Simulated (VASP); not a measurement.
# SiGe in VASP: further runs, part 2 of 2

VASP 6.6.1. The steps go on from the part before.

## Step 3: Single point, PBE+D3(BJ)

This run uses another cell than the first one.

INCAR reads:

```
  ALGO = Normal
  DIPOL = 0.5 0.5 0.500
  EDIFF = 1E-6
  ENCUT = 410
  GGA = PE
  GGA_COMPAT = False
  IDIPOL = 3
  ISIF = 2
  ISMEAR = 0
  IVDW = 12
  LASPH = True
  LCHARG = True
  LDIPOL = True
  LELF = True
  LREAL = False
  LVACPOTAV = True
  LVHAR = True
  LWAVE = False
  NBANDS = 16
  NELM = 120
  NELMDL = -8
  PREC = Accurate
  SIGMA = 0.1
```

KPOINTS reads:

```
k-points
0
Gamma
  12 12 1
```

POSCAR reads:

```
SiGe
1.0
    3.9260000000      0.0000000000      0.0000000000
   -1.9630000000      3.4000157353      0.0000000000
    0.0000000000      0.0000000000     28.0000000000
Si Ge
1 1
Direct
    0.3333333333      0.6666666667      0.5127500000
    0.6666666667      0.3333333333      0.4872500000
```

Potentials or basis: VASP PAW PBE potentials, release 64 (Si, Ge_d).

Started as:

```
> cat potpaw_PBE.64/Si/POTCAR potpaw_PBE.64/Ge_d/POTCAR > POTCAR
> mpirun -np 1 vasp_std > vasp.out
```

OUTCAR:

```text
EDIFF = 1E-6
   ENCUT = 410
   GGA = PE
   ISIF = 2
   ISMEAR = 0
   IVDW = 12
   LASPH = True
   LREAL = False
   NELM = 120
   NELMDL = -8
   PREC = Accurate
 IVDW          = 12

 ion  position               nearest neighbor table
   1  0.333  0.667  0.513-   2 2.38   2 2.38   2 2.38
   2  0.667  0.333  0.487-   1 2.38   1 2.38   1 2.38

  LATTYP: Found a hexagonal cell.
 ALAT       =     3.9260000000
 C/A-ratio  =     7.1319409068

  Lattice vectors:

 A1 = (   3.9260000000,   0.0000000000,   0.0000000000)
 A2 = (  -1.9630000000,   3.4000157353,   0.0000000000)
 A3 = (   0.0000000000,   0.0000000000,  28.0000000000)

Analysis of symmetry for initial positions (statically):
=====================================================================
 Subroutine PRICEL returns:
 Original cell was already a primitive cell.

 Routine SETGRP: Setting up the symmetry group for a
 hexagonal supercell.

 Subroutine GETGRP returns: Found  6 space group operations
 (whereof  6 operations were pure point group operations)
 out of a pool of 24 trial point group operations.

The static configuration has the point symmetry C_3v.

Analysis of symmetry for dynamics (positions and initial velocities):
=====================================================================
 Subroutine PRICEL returns:
 Original cell was already a primitive cell.

 Routine SETGRP: Setting up the symmetry group for a
 hexagonal supercell.

 Subroutine GETGRP returns: Found  6 space group operations
 (whereof  6 operations were pure point group operations)
 out of a pool of 24 trial point group operations.

The dynamic configuration has the point symmetry C_3v.

 Subroutine INISYM returns: Found  6 space group operations
 (whereof  6 operations are pure point group operations),
 and found     1 'primitive' translations

----------------------------------------------------------------------------------------

                                     Primitive cell

  volume of cell :     373.7569

  direct lattice vectors                    reciprocal lattice vectors
     3.926000000  0.000000000  0.000000000     0.254712175  0.147058143  0.000000000
    -1.963000000  3.400015735  0.000000000     0.000000000  0.294116286  0.000000000
     0.000000000  0.000000000 28.000000000     0.000000000  0.000000000  0.035714286

  length of vectors
     3.926000000  3.926000000 28.000000000     0.294116286  0.294116286  0.035714286

  position of ions in fractional coordinates (direct lattice)
     0.333333333  0.666666667  0.512750000
     0.666666667  0.333333333  0.487250000

  ion indices of the primitive-cell ions
   primitive index   ion index
                 1           1
                 2           2

----------------------------------------------------------------------------------------

 KPOINTS: k-points

Automatic generation of k-mesh.
 Grid dimensions read from file:
 generate k-points for:   12   12    1

 Generating k-lattice:

  Cartesian coordinates                     Fractional coordinates (reciprocal lattice)
     0.021226015  0.012254845  0.000000000     0.083333333  0.000000000  0.000000000
     0.000000000  0.024509690  0.000000000     0.000000000  0.083333333  0.000000000
     0.000000000  0.000000000  0.035714286     0.000000000  0.000000000  1.000000000

  Length of vectors
     0.024509690  0.024509690  0.035714286

  Shift w.r.t. Gamma in fractional coordinates (k-lattice)
     0.000000000  0.000000000  0.000000000

 Subroutine IBZKPT returns following result:
 ===========================================

 Found     19 irreducible k-points:

 Following reciprocal coordinates:
            Coordinates               Weight
  0.000000  0.000000  0.000000      1.000000
  0.083333  0.000000  0.000000      6.000000
  0.166667  0.000000  0.000000      6.000000
  0.250000  0.000000  0.000000      6.000000
  0.333333  0.000000  0.000000      6.000000
  0.416667 -0.000000  0.000000      6.000000
[... 11 lines left out ...]
  0.333333  0.250000  0.000000     12.000000
  0.333333  0.333333  0.000000      2.000000
   k-points           NKPTS =     19   k-points in BZ     NKDIM =     19   number of bands    NBANDS=     16
   number of dos      NEDOS =    301   number of ions     NIONS =      2
   total plane-waves  NPLWV = 150528
   dimension x,y,z NGX =    28 NGY =   28 NGZ =  192
   dimension x,y,z NGXF=    56 NGYF=   56 NGZF=  384
   ions per type =               1   1
   NGX,Y,Z   is equivalent  to a cutoff of  11.86, 11.86, 11.40 a.u.
   NGXF,Y,Z  is equivalent  to a cutoff of  23.71, 23.71, 22.80 a.u.
 SYSTEM =  unknown system
   PREC   = accura    normal or accurate (medium, high low for compatibility)
   ISTART =      0    job   : 0-new  1-cont  2-samecut
   ICHARG =      2    charge: 1-file 2-atom 10-const
   ISPIN  =      1    spin polarized calculation?
   LNONCOLLINEAR =      F non collinear calculations
   LSORBIT =      F    spin-orbit coupling
   LASPH  =      T    aspherical Exc in radial PAW
   ENCUT  =  410.0 eV  30.13 Ry    5.49 a.u.   6.48  6.48 46.23*2*pi/ulx,y,z
   NELM   =    120;   NELMIN=  2; NELMDL= -8     # of ELM steps
   EDIFF  = 0.1E-05   stopping-criterion for ELM
   LREAL  =      F    real-space projection
   EDIFFG = 0.1E-04   stopping-criterion for IOM
   NSW    =      0    number of steps for IOM
   IBRION =     -1    ionic relax: 0-MD 1-quasi-New 2-CG
   NFREE  =      0    steps in history (QN), initial steepest desc. (CG)
   ISIF   =      2    stress and relaxation
   ISYM   =      2    0-nonsym 1-usesym 2-fastsym
   POTIM  = 0.5000    time-step for ionic-motion
   TEBEG  =    0.0;   TEEND  =   0.0 temperature during run
   PSTRESS=    0.0 pullay stress
   NELECT =      18.0000    total number of electrons
   NUPDOWN=      -1.0000    fix difference up-down
   EMIN   =  10.00;   EMAX   =-10.00  energy-range for DOS
   EFERMI =   0.00;   METHOD = LEGACY
   ISMEAR =     0;   SIGMA  =   0.10  broadening in eV -4-tet -1-fermi 0-gaus
   EFERMI_NEDOS =   21; number of points for ismear=-14 and -15
   IALGO  =     38    algorithm
   IMIX   =      4    mixing-type and parameters
     AMIX     =   0.40;   BMIX     =  1.00
     AMIX_MAG =   1.60;   BMIX_MAG =  1.00
  volume/ion in A,a.u.               =     186.88      1261.12
  Fermi-wavevector in a.u.,A,eV,Ry     =   0.595620  1.125559  4.826846  0.354763
  Thomas-Fermi vector in A             =   1.645654
   LORBIT       =      0    0 simple, 1 ext, 2 COOP (PROOUT), +10 PAW based schemes
   GGA     = PE    functional components
   LHFCALC =     F    Hartree Fock is set to
   AEXX    =    0.0000 exact exchange contribution
   IVDW    =    12    specifies the selected vdW correction
   LEPSILON=     F    determine dielectric tensor
   LRPA    =     F    only Hartree local field effects (RPA)
 non-spin polarized calculation
 Gauss-broadening in eV      SIGMA  =   0.10
  energy-cutoff  :      410.00
  volume of cell :      373.76
 maximum number of plane-waves:      7125
 NGX is ok and might be reduce to    28
   NGX = 13   NGY = 13   NGZ = 93

 dipolmoment           0.000000      0.000000     -0.000003 electrons x Angstroem

 number of electron      17.9999985 magnetization

 dipolmoment           0.000000      0.000000      0.008032 electrons x Angstroem

 Free energy of the ion-electron system (eV)
  ---------------------------------------------------
  ext. energy  EPLUGINS =         0.00000000
  ---------------------------------------------------
  free energy    TOTEN  =        -8.73969404 eV

  energy without entropy =       -8.73812960  energy(sigma->0) =       -8.73891182

 E-fermi :  -3.4409     XC(G=0):  -1.6291

 val. band max:       -3.4451317286   @ k =   0.3333   0.3333   0.0000
 cond. band min:      -3.4367541563   @ k =   0.3333   0.3333   0.0000
 fundamental gap:      0.0083775723
 Fermi energy:        -3.4409429421

 k-point     1 :       0.0000    0.0000    0.0000
  band No.  band energies     occupation
      1     -27.6449      2.00000
      2     -27.6134      2.00000
      3     -27.6134      2.00000
      4     -27.5507      2.00000
      5     -27.5507      2.00000
      6     -14.3994      2.00000
[... 8 lines left out ...]
     15       1.0825      0.00000
     16       1.4522      0.00000
[... 325 lines left out ...]
  band No.  band energies     occupation
      1     -27.6382      2.00000
      2     -27.6168      2.00000
      3     -27.6150      2.00000
      4     -27.5479      2.00000
      5     -27.5443      2.00000
      6     -11.6276      2.00000
[... 8 lines left out ...]
     15       3.4505      0.00000
     16       3.7293      0.00000

------------------------ aborting loop because EDIFF is reached ----------------------------------------

 Edisp (eV)   -0.34344

 E8    (eV) :    -0.1584

  FORCE on cell =-STRESS in cart. coord.  units (eV):
  Direction    XX          YY          ZZ          XY          YZ          ZX
  --------------------------------------------------------------------------------------
  -------------------------------------------------------------------------------------
  Total      -0.54231    -0.54231    -0.38719     0.00000     0.00000     0.00000
  in kB      -2.32473    -2.32473    -1.65976     0.00000     0.00000     0.00000
  external pressure =       -2.10 kB  Pullay stress =        0.00 kB

 VOLUME and BASIS-vectors are now :
 -----------------------------------------------------------------------------
  energy-cutoff  :      410.00
  volume of cell :      373.76
      direct lattice vectors                 reciprocal lattice vectors
     3.926000000  0.000000000  0.000000000     0.254712175  0.147058143  0.000000000
    -1.963000000  3.400015735  0.000000000     0.000000000  0.294116286  0.000000000
     0.000000000  0.000000000 28.000000000     0.000000000  0.000000000  0.035714286

 POSITION                                       TOTAL-FORCE (eV/Angst)
 -----------------------------------------------------------------------------------
     -0.00000      2.26668     14.35700         0.000000     -0.000000     -0.463044
      1.96300      1.13334     13.64300        -0.000000      0.000000      0.463044
 -----------------------------------------------------------------------------------
    total drift:                               -0.000001      0.000001      0.000605

  FREE ENERGIE OF THE ION-ELECTRON SYSTEM (eV)
  ---------------------------------------------------
  free  energy   TOTEN  =        -9.0831349591 eV

  energy  without entropy=       -9.0815705131  energy(sigma->0) =       -9.08235274

 vacuum level on the upper side and lower side of the slab         1.166         1.057
```

Run time: 5.6 min. Hardware: 1 thread of Intel Xeon 8481C, shared host; peak memory 0.41 GiB.

What came out:

```yaml
Free_energy: -9.0831 eV
Largest_force: 0.463 eV/Å
Band_gap_on_the_k_mesh: 0.01 eV
Dispersion_energy_per_atom: -0.172 eV
```

Forces on the atoms (eV/Å):
```
Si   0.000  0.000 -0.463
Ge   0.000  0.000  0.463
```

Caveat: semilocal functionals underestimate gaps, and a narrow one can read as zero.
